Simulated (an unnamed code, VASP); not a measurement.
AlIn3As4 in VASP and in the unnamed code

INCAR

```
SYSTEM = AlIn3As4
ALGO = Normal
EDIFF = 1E-6
EDIFFG = -0.04
ENCUT = 600
GGA = PE
IBRION = 2
ISIF = 3
ISMEAR = 0
LASPH = .True.
LCHARG = .False.
LREAL = .False.
LWAVE = .False.
NELM = 80
NSW = 90
PREC = Accurate
SIGMA = 0.1
```

Contents of KPOINTS:

```
k-points
0
Gamma
  4 4 4
  0 0 0
```

Contents of POSCAR:

```
AlIn3As4
1.0
   -2.8624136000      2.8624136000      5.7248272000
    2.8624136000     -2.8624136000      5.7248272000
    2.8624136000      2.8624136000     -5.7248272000
Al In As
1 3 4
Direct
    0.0000000000      0.0000000000      0.0000000000
    0.2500000000      0.7500000000      0.5000000000
    0.5000000000      0.5000000000      0.0000000000
    0.7500000000      0.2500000000      0.5000000000
    0.1250000000      0.1250000000      0.5000000000
    0.3750000000      0.8750000000      0.0000000000
    0.6250000000      0.6250000000      0.5000000000
    0.8750000000      0.3750000000      0.0000000000
```

Input for the unnamed code:

```yaml
crystal:
  lattice:
    - [-2.8624136, 2.8624136, 5.7248272]
    - [2.8624136, -2.8624136, 5.7248272]
    - [2.8624136, 2.8624136, -5.7248272]
  atoms:
    - { symbol: Al, position: [0.0, 0.0, 0.0] }
    - { symbol: In, position: [0.25, 0.75, 0.5] }
    - { symbol: In, position: [0.5, 0.5, 0.0] }
    - { symbol: In, position: [0.75, 0.25, 0.5] }
    - { symbol: As, position: [0.125, 0.125, 0.5] }
    - { symbol: As, position: [0.375, 0.875, 0.0] }
    - { symbol: As, position: [0.625, 0.625, 0.5] }
    - { symbol: As, position: [0.875, 0.375, 0.0] }
basis:
  ecutwfc: 420
kpoints:
  mp_grid: { grid: [4, 4, 4] }
hamiltonian:
  xc: pbe
scf:
  occupations: { method: gaussian, width: 0.1 }
  lower_state_search: "off"
output:
  forces: true
  stress: true
  eigenvalues: true
relax:
  adjacent_minimum: "off"
  f_tol: 0.04
  max_steps: 70
  cell: { stress_tol: 0.4 }
```

Alike in both runs: task relaxation of cell and atoms; functional PBE; k mesh 4 × 4 × 4; occupations gaussian, width 0.1 eV; no spin polarisation.

|  | VASP | unnamed code |
| --- | --- | --- |
| version | VASP 6.6.1 | unnamed code |
| potentials or method | VASP PAW PBE potentials, release 64 (Al, In_d, As), cutoff 600 eV | scalar-relativistic, plane waves, PAW |
| valence electrons in the cell | 62 | 102 |

```csv
,VASP,unnamed code,unnamed code less VASP
"gap on the k mesh at the Fermi level, each at its own relaxed structure (eV)",none,none,-
relaxed volume (Å³/atom),27.98,27.86,-0.121
relaxed length of the cell vector where the two differ most in proportion (Å),7.434,7.423,-0.0112
```

A gap of «none» marks a metal or a gap that the smearing closes. VASP's potentials hold 62 valence electrons a cell and the unnamed code's 102, so a difference there can come from the potentials and not from the codes.

The k mesh is coarse, so the values compare programs but aren't converged. Noted on VASP's run: the volume moved by over 15 %.

How long it took:

- unnamed code: 146 s of wall time on 1 thread of an Intel Xeon at 2.5 GHz (Skylake/Cascade Lake), started by `dft run input.yaml --threads 1 --pin off --max-ram 2560MiB --backend cpu --events-out ev --progress --plain --runs-dir out`.

Each run was timed once on a host shared with other jobs, which can slow it. The unnamed code's time covers its whole relaxation, of 5 steps. The unnamed code was a development build. These times show the scale of the cost.
